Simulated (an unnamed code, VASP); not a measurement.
**One calculation of InSb, two programs**

```
In Sb
1.0
     0.00000    3.23950    3.23950
     3.23950    0.00000    3.23950
     3.23950    3.23950    0.00000
In Sb
1 1
Direct
  0.00000 0.00000 0.00000
  0.25000 0.25000 0.25000
```

Alike in both runs: task single point; functional PBEsol; k mesh 6 × 6 × 6; occupations gaussian, width 0.1 eV; no spin polarisation.

```csv
,VASP,unnamed code
version,VASP 6.6.1,unnamed code
potentials or method,"VASP PAW PBE potentials, release 64 (In_d, Sb)","scalar-relativistic, plane waves, PAW"
plane-wave cutoff (eV),500,420
valence electrons in the cell,18,28
```

|  | VASP | unnamed code | unnamed code less VASP |
| --- | --- | --- | --- |
| gap on the k mesh at the Fermi level (eV) | none | none | - |
| pressure (GPa) | 0.9 | 0.9 | -0.02 |

VASP's potentials were made for PBE, not for PBEsol. A gap of «none» marks a metal or a gap that the smearing closes. With one functional, cell and mesh, what is left measures potentials, basis and numerics. VASP's potentials hold 18 valence electrons a cell and the unnamed code's 28, so a difference there can come from the potentials and not from the codes.

Neither program's run includes spin-orbit coupling.

How long it took:

- unnamed code: 0.65 s of wall time on 4 threads of an Intel Xeon 6975P-C (Granite Rapids), started by `dft run input.yaml --threads 4 --pin off --max-ram 8192MiB --backend cpu --events-out ev --progress --plain --runs-dir out`.

Each time is that of a single run on a shared host, so it is rough. A run may also have computed things that aren't shown. The unnamed code was a development build.
